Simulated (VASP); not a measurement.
Write the native input for VASP 6.6.1 that does the following.

| Item | Value |
| --- | --- |
| Task | single point |
| Functional | PBE |
| Potentials or basis | VASP PAW PBE potentials, release 64 (I) |
| Cutoff | 500 eV |
| k mesh | 6 × 6 × 2 |
| Occupations | gaussian, width 0.05 eV |
| Spin | no spin polarisation |
| Dipole correction | no |
| Further INCAR settings | ALGO = Normal; EDIFF = 1e-06; NBANDS = 22 |

The structure of I lies in POSCAR:

```
I
1.0
    4.4527255543     -2.2999728788      0.0000000000
    4.4527255543      2.2999728788      0.0000000000
    0.0000000000      0.0000000000      9.8618554801
I
4
Direct
    0.8414603346      0.1585396654      0.1220019291
    0.1585396654      0.8414603346      0.8779980709
    0.3414603346      0.6585396654      0.3779980709
    0.6585396654      0.3414603346      0.6220019291
```

The input as run:

INCAR

```
SYSTEM = I
ALGO = Normal ; EDIFF = 1E-6
ENCUT = 500 ; GGA = PE
GGA_COMPAT = .False. ; ISIF = 2
ISMEAR = 0 ; LASPH = .True.
LCHARG = .True. ; LELF = .True.
LREAL = .False. ; LVHAR = .True.
LWAVE = .False. ; NBANDS = 22
NELM = 120 ; PREC = Accurate
SIGMA = 0.05
```

KPOINTS

```
k-points
0
Gamma
  6 6 2
  0 0 0
```

Potentials or basis: VASP PAW PBE potentials, release 64 (I).

The run is started by

```console
$ cat potpaw_PBE.64/I/POTCAR > POTCAR
$ mpirun -np 1 vasp_std > vasp.out
```

It gave:

- Pressure: 0.0 GPa
- Largest force: 0.028 eV/Å
- Band gap on the k mesh: 1.03 eV (least direct gap 1.05 eV)

Caveat: spin-orbit coupling is left out, which moves the levels of the heavy elements.

Wall time 110 s on 1 thread of Intel Xeon 8481C (shared host), peak memory 0.35 GiB.
